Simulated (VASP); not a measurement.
# ZrCu (Pm-3m) in VASP: further runs

Runs on ZrCu. Level: LDA. Tasks: single point.

All numbers are computed with VASP 6.6.1; they aren't measurements. Logs are shortened: lines on timing, memory, paths and dates and some standing lists are left out, and cuts for length are marked.

## 1. The cell of the first run

The structure is cubic, space group Pm-3m (No. 221). The conventional cell has a = 3.209 Å, b = 3.209 Å, c = 3.209 Å, α = 90.00°, β = 90.00°, γ = 90.00°. Within 3.7 Å of Zr (site symmetry m-3m) lie 8 Cu at 2.78 Å and 6 Zr at 3.21 Å. Cu (site symmetry m-3m) has 8 Zr at 2.78 Å and 6 Cu at 3.21 Å within 3.7 Å.

## 2. Single point, LDA

File INCAR:

```
SYSTEM = ZrCu
ALGO     = Normal         ! electronic algorithm
EDIFF    = 1E-6           ! SCF threshold, eV
ENCUT    = 600            ! plane-wave cutoff, eV
GGA_COMPAT= .FALSE.      
ISIF     = 2              ! what is computed and relaxed
ISMEAR   = 1              ! smearing method
LASPH    = .TRUE.         ! aspherical terms in the spheres
LCHARG   = .FALSE.        ! write CHGCAR
LREAL    = .FALSE.        ! projectors in reciprocal space
LWAVE    = .FALSE.        ! write WAVECAR
NBANDS   = 18             ! bands
NELM     = 120            ! most SCF steps
PREC     = Accurate       ! precision mode
SIGMA    = 0.15           ! smearing width, eV
```

File KPOINTS:

```
k-points
0
G
  10 10 10
  0 0 0
```

File POSCAR:

```
ZrCu
1.0
    3.2086997463      0.0000000000      0.0000000000
    0.0000000000      3.2086997463      0.0000000000
    0.0000000000      0.0000000000      3.2086997463
Zr Cu
1 1
Direct
    0.5000000000      0.5000000000      0.5000000000
    0.0000000000      0.0000000000      0.0000000000
```

Potentials or basis: VASP PAW LDA potentials, release 64 (Zr_sv, Cu).

Command:

```sh
$ cat potpaw_LDA.64/Zr_sv/POTCAR potpaw_LDA.64/Cu/POTCAR > POTCAR
$ mpirun -np 1 vasp_std > vasp.out
```

OUTCAR:

```text
SYSTEM = ZrCu
   EDIFF = 1E-6
   ENCUT = 600
   ISIF = 2
   ISMEAR = 1
   LASPH = .TRUE.
   LREAL = .FALSE.
   NELM = 120
   PREC = Accurate

 ion  position               nearest neighbor table
   1  0.500  0.500  0.500-   2 2.78   2 2.78   2 2.78   2 2.78   2 2.78   2 2.78   2 2.78   2 2.78

   2  0.000  0.000  0.000-   1 2.78   1 2.78   1 2.78   1 2.78   1 2.78   1 2.78   1 2.78   1 2.78

  LATTYP: Found a simple cubic cell.
 ALAT       =     3.2086997463

  Lattice vectors:

 A1 = (   3.2086997463,   0.0000000000,   0.0000000000)
 A2 = (   0.0000000000,   3.2086997463,   0.0000000000)
 A3 = (   0.0000000000,   0.0000000000,   3.2086997463)

Analysis of symmetry for initial positions (statically):
=====================================================================
 Subroutine PRICEL returns:
 Original cell was already a primitive cell.

 Routine SETGRP: Setting up the symmetry group for a
 simple cubic supercell.

 Subroutine GETGRP returns: Found 48 space group operations
 (whereof 48 operations were pure point group operations)
 out of a pool of 48 trial point group operations.

The static configuration has the point symmetry O_h .

Analysis of symmetry for dynamics (positions and initial velocities):
=====================================================================
 Subroutine PRICEL returns:
 Original cell was already a primitive cell.

 Routine SETGRP: Setting up the symmetry group for a
 simple cubic supercell.

 Subroutine GETGRP returns: Found 48 space group operations
 (whereof 48 operations were pure point group operations)
 out of a pool of 48 trial point group operations.

The dynamic configuration has the point symmetry O_h .

 Subroutine INISYM returns: Found 48 space group operations
 (whereof 48 operations are pure point group operations),
 and found     1 'primitive' translations

----------------------------------------------------------------------------------------

                                     Primitive cell

  volume of cell :      33.0360

  direct lattice vectors                    reciprocal lattice vectors
     3.208699746  0.000000000  0.000000000     0.311652719  0.000000000  0.000000000
     0.000000000  3.208699746  0.000000000     0.000000000  0.311652719  0.000000000
     0.000000000  0.000000000  3.208699746     0.000000000  0.000000000  0.311652719

  length of vectors
     3.208699746  3.208699746  3.208699746     0.311652719  0.311652719  0.311652719

  position of ions in fractional coordinates (direct lattice)
     0.500000000  0.500000000  0.500000000
     0.000000000  0.000000000  0.000000000

  ion indices of the primitive-cell ions
   primitive index   ion index
                 1           1
                 2           2

----------------------------------------------------------------------------------------

 KPOINTS: k-points

Automatic generation of k-mesh.
 Grid dimensions read from file:
 generate k-points for:   10   10   10

 Generating k-lattice:

  Cartesian coordinates                     Fractional coordinates (reciprocal lattice)
     0.031165272  0.000000000  0.000000000     0.100000000  0.000000000  0.000000000
     0.000000000  0.031165272  0.000000000     0.000000000  0.100000000  0.000000000
     0.000000000  0.000000000  0.031165272     0.000000000  0.000000000  0.100000000

  Length of vectors
     0.031165272  0.031165272  0.031165272

  Shift w.r.t. Gamma in fractional coordinates (k-lattice)
     0.000000000  0.000000000  0.000000000

 Subroutine IBZKPT returns following result:
 ===========================================

 Found     56 irreducible k-points:

 Following reciprocal coordinates:
            Coordinates               Weight
  0.000000  0.000000  0.000000      1.000000
  0.100000  0.000000  0.000000      6.000000
  0.200000  0.000000  0.000000      6.000000
  0.300000  0.000000  0.000000      6.000000
  0.400000  0.000000  0.000000      6.000000
  0.500000  0.000000  0.000000      3.000000
[... 16 lines left out ...]
  0.200000  0.100000  0.100000     24.000000
  0.300000  0.100000  0.100000     24.000000
 [... further k-points ...]
   k-points           NKPTS =     56   k-points in BZ     NKDIM =     56   number of bands    NBANDS=     18
   number of dos      NEDOS =    301   number of ions     NIONS =      2
   total plane-waves  NPLWV =  21952
   dimension x,y,z NGX =    28 NGY =   28 NGZ =   28
   dimension x,y,z NGXF=    56 NGYF=   56 NGZF=   56
   ions per type =               1   1
   NGX,Y,Z   is equivalent  to a cutoff of  14.51, 14.51, 14.51 a.u.
   NGXF,Y,Z  is equivalent  to a cutoff of  29.01, 29.01, 29.01 a.u.
 SYSTEM =  ZrCu
   PREC   = accura    normal or accurate (medium, high low for compatibility)
   ISTART =      0    job   : 0-new  1-cont  2-samecut
   ICHARG =      2    charge: 1-file 2-atom 10-const
   ISPIN  =      1    spin polarized calculation?
   LNONCOLLINEAR =      F non collinear calculations
   LSORBIT =      F    spin-orbit coupling
   LASPH  =      T    aspherical Exc in radial PAW
   ENCUT  =  600.0 eV  44.10 Ry    6.64 a.u.   6.41  6.41  6.41*2*pi/ulx,y,z
   NELM   =    120;   NELMIN=  2; NELMDL= -5     # of ELM steps
   EDIFF  = 0.1E-05   stopping-criterion for ELM
   LREAL  =      F    real-space projection
   EDIFFG = 0.1E-04   stopping-criterion for IOM
   NSW    =      0    number of steps for IOM
   IBRION =     -1    ionic relax: 0-MD 1-quasi-New 2-CG
   NFREE  =      0    steps in history (QN), initial steepest desc. (CG)
   ISIF   =      2    stress and relaxation
   ISYM   =      2    0-nonsym 1-usesym 2-fastsym
   POTIM  = 0.5000    time-step for ionic-motion
   TEBEG  =    0.0;   TEEND  =   0.0 temperature during run
   PSTRESS=    0.0 pullay stress
   NELECT =      23.0000    total number of electrons
   NUPDOWN=      -1.0000    fix difference up-down
   EMIN   =  10.00;   EMAX   =-10.00  energy-range for DOS
   EFERMI =   0.00;   METHOD = LEGACY
   ISMEAR =     1;   SIGMA  =   0.15  broadening in eV -4-tet -1-fermi 0-gaus
   EFERMI_NEDOS =   21; number of points for ismear=-14 and -15
   IALGO  =     38    algorithm
   IMIX   =      4    mixing-type and parameters
     AMIX     =   0.40;   BMIX     =  1.00
     AMIX_MAG =   1.60;   BMIX_MAG =  1.00
  volume/ion in A,a.u.               =      16.52       111.47
  Fermi-wavevector in a.u.,A,eV,Ry     =   1.450959  2.741914 28.644086  2.105281
  Thomas-Fermi vector in A             =   2.568511
   LORBIT       =      0    0 simple, 1 ext, 2 COOP (PROOUT), +10 PAW based schemes
   GGA     = CA    functional components
   LHFCALC =     F    Hartree Fock is set to
   AEXX    =    0.0000 exact exchange contribution
   IVDW    =     0    specifies the selected vdW correction
   LEPSILON=     F    determine dielectric tensor
   LRPA    =     F    only Hartree local field effects (RPA)
 non-spin polarized calculation
 Methfessel and Paxton  Order N= 1 SIGMA  =   0.15
  energy-cutoff  :      600.00
  volume of cell :       33.04
 maximum number of plane-waves:      1141
 NGX is ok and might be reduce to    28

 number of electron      23.0000008 magnetization

 Free energy of the ion-electron system (eV)
  ---------------------------------------------------
  ext. energy  EPLUGINS =         0.00000000
  ---------------------------------------------------
  free energy    TOTEN  =       -14.22354730 eV

  energy without entropy =      -14.22292279  energy(sigma->0) =      -14.22333913

 E-fermi :   9.0459     XC(G=0): -12.2303

 val. band max:        9.0217802376   @ k =   0.4000   0.2000   0.2000
 cond. band min:       9.0640658167   @ k =   0.4000   0.2000   0.0000
 fundamental gap:      0.0422855791
 Fermi energy:         9.0459474728

 k-point     1 :       0.0000    0.0000    0.0000
  band No.  band energies     occupation
      1     -39.4131      2.00000
      2     -17.3555      2.00000
      3     -17.3555      2.00000
      4     -17.3555      2.00000
      5       1.6657      2.00000
      6       4.6753      2.00000
[... 10 lines left out ...]
     17      16.1274      0.00000
     18      16.1274      0.00000

 k-point     2 :       0.1000    0.0000    0.0000
  band No.  band energies     occupation
      1     -39.4083      2.00000
      2     -17.4118      2.00000
      3     -17.3510      2.00000
      4     -17.3510      2.00000
      5       1.8600      2.00000
      6       4.7327      2.00000
[... 10 lines left out ...]
     17      16.8415      0.00000
     18      16.8415      0.00000

 k-point     3 :       0.2000    0.0000    0.0000
  band No.  band energies     occupation
      1     -39.3957      2.00000
      2     -17.5568      2.00000
      3     -17.3392      2.00000
      4     -17.3392      2.00000
      5       2.4138      2.00000
      6       4.8916      2.00000
[... 10 lines left out ...]
     17      18.2563      0.00000
     18      18.2563      0.00000

 k-point     4 :       0.3000    0.0000    0.0000
  band No.  band energies     occupation
      1     -39.3801      2.00000
      2     -17.7311      2.00000
      3     -17.3245      2.00000
      4     -17.3245      2.00000
      5       3.2508      2.00000
      6       5.1102      2.00000
[... 375 lines left out ...]
      4     -17.3979      2.00000
      5       2.2328      2.00000
      6       4.8746      2.00000
[... 10 lines left out ...]
     17      16.6544      0.00000
     18      16.9850      0.00000

 k-point    23 :       0.2000    0.1000    0.1000
  band No.  band energies     occupation
      1     -39.3863      2.00000
      2     -17.5454      2.00000
      3     -17.3918      2.00000
      4     -17.3856      2.00000
      5       2.7525      2.00000
      6       5.0040      2.00000
[... 10 lines left out ...]
     17      17.8356      0.00000
     18      18.0435      0.00000

 k-point    24 :       0.3000    0.1000    0.1000
  band No.  band energies     occupation
      1     -39.3709      2.00000
      2     -17.7170      2.00000
      3     -17.3751      2.00000
      4     -17.3703      2.00000
      5       3.5209      2.00000
      6       5.1782      2.00000
[... 10 lines left out ...]
     17      18.8760      0.00000
     18      19.3646      0.00000

 [... further k-points ...]

------------------------ aborting loop because EDIFF is reached ----------------------------------------

  FORCE on cell =-STRESS in cart. coord.  units (eV):
  Direction    XX          YY          ZZ          XY          YZ          ZX
  --------------------------------------------------------------------------------------
  -------------------------------------------------------------------------------------
  Total       -0.3490967     -0.3490967     -0.3490967      0.0000000      0.0000000     -0.0000000
  in kB      -16.9304720    -16.9304720    -16.9304720      0.0000000      0.0000000     -0.0000000
  external PRESSURE =     -16.9304720 kB  Pullay stress =       0.0000000 kB

 VOLUME and BASIS-vectors are now :
 -----------------------------------------------------------------------------
  energy-cutoff  :      600.00
  volume of cell :       33.04
      direct lattice vectors                 reciprocal lattice vectors
     3.208699746  0.000000000  0.000000000     0.311652719  0.000000000  0.000000000
     0.000000000  3.208699746  0.000000000     0.000000000  0.311652719  0.000000000
     0.000000000  0.000000000  3.208699746     0.000000000  0.000000000  0.311652719

 POSITION                                       TOTAL-FORCE (eV/Angst)
 -----------------------------------------------------------------------------------
      1.60435      1.60435      1.60435         0.000000      0.000000      0.000000
      0.00000      0.00000      0.00000         0.000000      0.000000      0.000000
 -----------------------------------------------------------------------------------
    total drift:                               -0.000000      0.000000      0.000000

  FREE ENERGIE OF THE ION-ELECTRON SYSTEM (eV)
  ---------------------------------------------------
  free  energy   TOTEN  =       -14.2235473046 eV

  energy  without entropy=      -14.2229227890  energy(sigma->0) =      -14.22333913
```

Wall time 44 s (1 thread of Intel Xeon 8481C, shared host); peak memory 0.17 GiB.

Results:

```
Free energy            : -14.2235 eV
Pressure               : -1.7 GPa
Band gap on the k mesh : zero (an odd number of electrons rules out a gap without spin polarisation)
```

## 3. Single point, LDA

This run uses another cell than the first one, of 18.58 Å³/atom.

File INCAR:

```
SYSTEM = ZrCu
PREC     = Accurate       ! precision mode
ENCUT    = 600            ! plane-wave cutoff, eV
EDIFF    = 1E-6           ! SCF threshold, eV
ISMEAR   = 1              ! smearing method
SIGMA    = 0.15           ! smearing width, eV
LREAL    = .False.        ! projectors in reciprocal space
LASPH    = .True.         ! aspherical terms in the spheres
NELM     = 120            ! most SCF steps
ALGO     = Normal         ! electronic algorithm
ISIF     = 2              ! what is computed and relaxed
LWAVE    = .False.        ! write WAVECAR
LCHARG   = .False.        ! write CHGCAR
GGA      = CA             ! functional
NBANDS   = 18             ! bands
GGA_COMPAT= .False.
```

File KPOINTS:

```
Automatic mesh
0
Gamma
  10 10 10
  0 0 0
```

File POSCAR:

```
ZrCu
1.0
    3.3371822176      0.0000000000      0.0000000000
    0.0000000000      3.3371822176      0.0000000000
    0.0000000000      0.0000000000      3.3371822176
Zr Cu
1 1
Direct
    0.5000000000      0.5000000000      0.5000000000
    0.0000000000      0.0000000000      0.0000000000
```

Potentials or basis: VASP PAW LDA potentials, release 64 (Zr_sv, Cu).

Command:

```sh
$ cat potpaw_LDA.64/Zr_sv/POTCAR potpaw_LDA.64/Cu/POTCAR > POTCAR
$ mpirun -np 1 vasp_std > vasp.out
```

Run time: 35 s. Hardware: 1 thread of Intel Xeon 8481C, shared host; peak memory 0.18 GiB.

The run converged. Its results:

- Free energy: -14.0063 eV
- Pressure: -13.7 GPa
- Band gap on the k mesh: zero (an odd number of electrons rules out a gap without spin polarisation)

Levels at points of the mesh, in eV from the Fermi level:
```csv
k point,band 9,band 10,band 11,band 12,band 13,band 14,band 15,band 16
"(0.00, 0.00, 0.00)",-2.91,-2.91,-0.12,-0.12,3.59,3.59,3.59,6.50
"(0.50, 0.00, 0.00)",-2.96,-2.79,-1.96,-0.54,0.98,0.98,3.48,5.13
"(0.50, 0.50, 0.00)",-2.52,-2.04,0.38,0.57,0.57,2.52,2.52,4.70
"(0.50, 0.50, 0.50)",-2.50,-2.16,-2.16,-2.16,2.29,4.83,4.83,6.57
```

Caveat: the cell stands under tension.

The gap in the log of VASP goes by the Fermi energy; the results here count the filled bands.